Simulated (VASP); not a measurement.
AlP, 2 atoms in the cell. The structure is cubic, space group F-43m (No. 216). Conventional cell: a = 5.487 Å, b = 5.487 Å, c = 5.487 Å, α = 90.00°, β = 90.00°, γ = 90.00°. P (site symmetry -43m) has 4 Al at 2.38 Å within 3.1 Å. Within 3.1 Å of Al (site symmetry -43m) lie 4 P at 2.38 Å. 

```yaml
Program: VASP 6.6.1
Task: single point
Functional: r2SCAN
Potentials_or_basis: VASP PAW PBE potentials, release 64 (P, Al)
Cutoff: 550 eV
k_mesh: 8 × 8 × 8
Occupations: fermi-dirac, width 0.05 eV
Spin: no spin polarisation
Dipole_correction: no
Further_INCAR_settings: ALGO = Normal; EDIFF = 1e-06; NBANDS = 11
```

Potentials or basis: VASP PAW PBE potentials, release 64 (P, Al).

Command:

```console
$ cat potpaw_PBE.64/P/POTCAR potpaw_PBE.64/Al/POTCAR > POTCAR
$ cp INCAR.step1 INCAR
$ mpirun -np 1 vasp_std > vasp.out
$ cp INCAR.step2 INCAR
$ mpirun -np 1 vasp_std > vasp.out
```

Hardware: 1 thread of Intel Xeon 8259CL, on a shared host.

How long does it take, and how much memory?

It took 2.1 min on 1 thread of Intel Xeon 8259CL (shared host), peak memory 0.17 GiB. Counts: k points 29.
